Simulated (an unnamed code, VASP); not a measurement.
**Two plane-wave programs on Al**

The input INCAR:

```
SYSTEM = Al
PREC     = Accurate       ! precision mode
ENCUT    = 520            ! plane-wave cutoff, eV
EDIFF    = 1E-7           ! SCF threshold, eV
ISMEAR   = -1             ! smearing method
SIGMA    = 0.1            ! smearing width, eV
LREAL    = .FALSE.        ! projectors in reciprocal space
LASPH    = .TRUE.         ! aspherical terms in the spheres
NELM     = 60             ! most SCF steps
ALGO     = Normal         ! electronic algorithm
ISIF     = 2              ! what is computed and relaxed
LWAVE    = .FALSE.        ! write WAVECAR
LCHARG   = .FALSE.        ! write CHGCAR
GGA      = CA             ! functional
NBANDS   = 8              ! bands
```

Contents of KPOINTS:

```
Automatic mesh
0
G
  22 22 22
  0 0 0
```

Contents of POSCAR:

```
Al
1.0
    0.0000000000      2.0178174164      2.0178174164
    2.0178174164      0.0000000000      2.0178174164
    2.0178174164      2.0178174164      0.0000000000
Al
1
Direct
    0.0000000000      0.0000000000      0.0000000000
```

Input for the unnamed code:

```yaml
crystal:
  lattice:
    - [0.0, 2.017817416, 2.017817416]
    - [2.017817416, 0.0, 2.017817416]
    - [2.017817416, 2.017817416, 0.0]
  atoms:
    - { symbol: Al, position: [0.0, 0.0, 0.0] }
hamiltonian:
  xc: lda
  pseudopotentials:
    kind: paw
    paw:
      Al: "pseudopotentials/Al.paw"
basis:
  ecutwfc: 420
  fft_grid_basis: typed
kpoints:
  mp_grid: { grid: [22, 22, 22], shift: [0, 0, 0] }
magnetization:
  spin_polarized: false
scf:
  occupations: { method: fermi_dirac, width: 0.1 }
output:
  stress: true
```

Alike in both runs: task single point; functional LDA; k mesh 22 × 22 × 22; occupations fermi-dirac, width 0.1 eV; no spin polarisation.

```csv
,VASP,unnamed code
version,VASP 6.6.1,unnamed code
potentials or method,"VASP PAW LDA potentials, release 64 (Al), cutoff 520 eV","plane waves (420 eV) with PAW, scalar-relativistic"
valence electrons in the cell,3,3
```

|  | VASP | unnamed code | unnamed code less VASP |
| --- | --- | --- | --- |
| pressure (GPa) | -2.9 | -3.0 | -0.05 |

LDA's correlation is that of Perdew and Zunger in VASP and of Perdew and Wang (1992) in the unnamed code.
